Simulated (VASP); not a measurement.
## Nb: single point with LDA

Nb:

```
Nb
1.0
    -1.69658    1.69658    1.69658
     1.69658   -1.69658    1.69658
     1.69658    1.69658   -1.69658
Nb
1
Direct
  0.00000 0.00000 0.00000
```

| Item | Value |
| --- | --- |
| Program | VASP 6.6.1 |
| Task | single point |
| Functional | LDA |
| Potentials or basis | VASP PAW LDA potentials, release 64 (Nb_sv) |
| Cutoff | 500 eV |
| k mesh | 14 × 14 × 14 |
| Occupations | fermi-dirac, width 0.05 eV |
| Spin | no spin polarisation |
| Dipole correction | no |
| Further INCAR settings | ALGO = Normal; EDIFF = 1e-06; NBANDS = 12 |

The pressure is -19.5 GPa. The band gap on the k mesh is zero (an odd number of electrons rules out a gap without spin polarisation).

Levels at points of the mesh, in eV from the Fermi level:
```tsv
k point	band 4	band 5	band 6	band 7	band 8	band 9
(0.00, 0.00, 0.00)	-29.79	-5.75	0.35	0.35	0.35	2.99
(0.50, 0.00, 0.00)	-29.80	-3.41	-1.46	1.99	2.98	3.59
(0.50, 0.50, 0.50)	-30.53	-3.29	-3.29	5.07	5.07	5.07
```

Wall time 14 s on 1 thread of Intel Xeon 8481C (shared host), peak memory 0.14 GiB.

Caveat: the cell stands under tension.
